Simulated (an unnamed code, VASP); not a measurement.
This is a calculation of Te2Mo for VASP 6.6.1.

The input INCAR:

```
PREC = Accurate ; ENCUT = 520
EDIFF = 1E-7 ; ISMEAR = -1
SIGMA = 0.05 ; LREAL = False
LASPH = True ; NELM = 100
ALGO = Normal ; ISIF = 2
LWAVE = False ; LCHARG = False
GGA = PS ; NBANDS = 35
```

File KPOINTS:

```
regular mesh
0
Gamma
  9 9 2
```

Contents of POSCAR:

```
Te2Mo
1.0
    3.5872018318      0.0000000000      0.0000000000
   -1.7936009159      3.1066079149      0.0000000000
    0.0000000000      0.0000000000     14.2476617354
Te Mo
4 2
Direct
    0.6666666667      0.3333333333      0.3790000000
    0.3333333333      0.6666666667      0.8790000000
    0.6666666667      0.3333333333      0.1210000000
    0.3333333333      0.6666666667      0.6210000000
    0.6666666667      0.3333333333      0.7500000000
    0.3333333333      0.6666666667      0.2500000000
```

Potentials or basis: VASP PAW PBE potentials, release 64 (Te, Mo_sv).

Launch:

```console
$ cat potpaw_PBE.64/Te/POTCAR potpaw_PBE.64/Mo_sv/POTCAR > POTCAR
$ mpirun -np 1 vasp_std > vasp.out
```

Task: Translate it to the unnamed code. Potentials there: all-electron LAPW, scalar-relativistic.

Result: As run (the cutoff follows the program's own potentials):

Contents of input.yaml:

```yaml
crystal:
  lattice:
    - [3.5872018318, 0.0, 0.0]
    - [-1.7936009159, 3.1066079149, 0.0]
    - [0.0, 0.0, 14.2476617354]
  atoms:
    - { symbol: Te, position: [0.6666666667, 0.3333333333, 0.379] }
    - { symbol: Te, position: [0.3333333333, 0.6666666667, 0.879] }
    - { symbol: Te, position: [0.6666666667, 0.3333333333, 0.121] }
    - { symbol: Te, position: [0.3333333333, 0.6666666667, 0.621] }
    - { symbol: Mo, position: [0.6666666667, 0.3333333333, 0.75] }
    - { symbol: Mo, position: [0.3333333333, 0.6666666667, 0.25] }
kpoints:
  mp_grid: { grid: [9, 9, 2] }
scf:
  occupations: { method: fermi_dirac, width: 0.05 }
hamiltonian:
  xc: pbesol
  pseudopotentials: { kind: all_electron, lapw: { basis_error: 0.001 } }
output:
  forces: true
  stress: true
  eigenvalues: true
```

Potentials or basis: all-electron LAPW, scalar-relativistic.

Command:

```bash
$ dft run input.yaml --threads 4 --pin off --max-ram 12288MiB --backend cpu --events-out ev --progress --plain --runs-dir out
```

Both were run:

|  | VASP | unnamed code | unnamed code less VASP |
| --- | --- | --- | --- |
| gap on the k mesh at the Fermi level (eV) | 0.78 | 0.79 | +0.006 |
| least direct gap on the mesh (eV) | 0.96 | 0.96 | +0.001 |
| pressure (GPa) | -6.1 | -6.2 | -0.07 |
| traceless stress, the component that is largest in VASP (GPa) | -0.41 | -0.46 | -0.050 |
| rms of the force components (eV/Å) | 0.375 | 0.386 | +0.0112 |

VASP's potentials were made for PBE, not for PBEsol. Atom by atom the forces differ by 0.011 eV/Å (rms over components). The unnamed code ran all-electron here, and VASP with PAW potentials.

Neither program's run includes spin-orbit coupling.

Cost of the runs:

- unnamed code: 25 s of wall time on 4 threads of an Arm Neoverse V1, started by `dft run input.yaml --threads 4 --pin off --max-ram 12288MiB --backend cpu --events-out ev --progress --plain --runs-dir out`.

Each run was timed once on a shared host, so it is rough. A time includes anything else that the run computed. The unnamed code was a development build. These times show the scale of the cost.
